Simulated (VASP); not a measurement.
The system is Te2Mo, a slab with vacuum.

```
CELL_PARAMETERS angstrom
3.56023 0.00000 0.00000
-1.78012 3.08325 0.00000
0.00000 0.00000 17.52406
ATOMIC_POSITIONS crystal
Te 0.33333 0.66667 0.89786
Te 0.33333 0.66667 0.10214
Mo 0.00000 0.00000 0.00000
```

Base run:

```yaml
Program: VASP 6.6.1
Functional: LDA
Potentials_or_basis: VASP PAW LDA potentials, release 64 (Te, Mo_sv)
Cutoff: 500 eV
k_mesh: 6 × 6 × 1
Occupations: fermi-dirac, width 0.05 eV
Spin: no spin polarisation
```

Its results: band gap on the k mesh 1.04 eV; largest force 0.363 eV/Å.

Q: The run is repeated on the same cell with these changes: k mesh from 6 × 6 × 1 to 3 × 3 × 1. What comes out?

A: Band gap on the k mesh 0.99 eV; largest force 0.550 eV/Å.

Caveats: some runs use coarse meshes; there is no dipole correction, which matters where the two faces differ; spin-orbit coupling is left out, which moves the levels of the heavy elements.

A k mesh can miss the band edges.

Run times: of two timed runs behind this (LDA single point; inputs of 3 atoms), the shorter took 12 s of wall time and the longer 37 s, on one MPI rank of Intel Xeon 8481C. Launch command: `mpirun -np 1 vasp_std > vasp.out`. The hosts were shared with other jobs, which can slow a run.
